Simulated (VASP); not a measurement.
Input of a VASP 6.6.1 run:

File INCAR:

```
SYSTEM = Hg2H3F
  PREC = Accurate
  ENCUT = 600
  EDIFF = 1E-6
  ISMEAR = 0
  SIGMA = 0.15
  LREAL = .False.
  LASPH = .True.
  NELM = 120
  ALGO = Normal
  ISIF = 2
  LWAVE = .False.
  LCHARG = .False.
  GGA = PE
  NBANDS = 26
  GGA_COMPAT = .False.
```

KPOINTS

```
regular mesh
0
Gamma
  4 3 3
  0 0 0
```

POSCAR

```
Hg2H3F
1.0
    3.9423863047      0.0000000000      0.0000000000
    0.0000000000      3.7015078888      4.0700236380
    0.0000000000     -3.7015078888      4.0700236380
Hg H F
2 3 1
Direct
    0.0000000000     -0.0098557709     -0.0098557709
    0.5000000000      0.4872364368      0.4872364368
    0.5000000000      0.2918788502      0.2918788502
    0.0000000000      0.2218653482      0.7723126010
    0.0000000000      0.7723126010      0.2218653482
    0.5000000000      0.7365634947      0.7365634947
```

Potentials or basis: VASP PAW PBE potentials, release 64 (Hg, H, F).

Command:

```sh
$ cat potpaw_PBE.64/Hg/POTCAR potpaw_PBE.64/H/POTCAR potpaw_PBE.64/F/POTCAR > POTCAR
$ mpirun -np 1 vasp_std > vasp.out
```

Task: Predict the largest force.

Result: 0.283 eV/Å.

Task: What does it give for the pressure?

Result: 0.5 GPa.

Forces on the atoms (eV/Å):
```
Hg   0.000  0.000 -0.011
Hg   0.000  0.000 -0.141
H    0.000  0.000 -0.142
H    0.000  0.106  0.005
H    0.000 -0.106  0.005
F    0.000  0.000  0.283
```

The PBE single point behind this (6 atoms in its input) took 42 s of wall time on one MPI rank of Intel Xeon 8481C. The host was shared, so the time is rough.
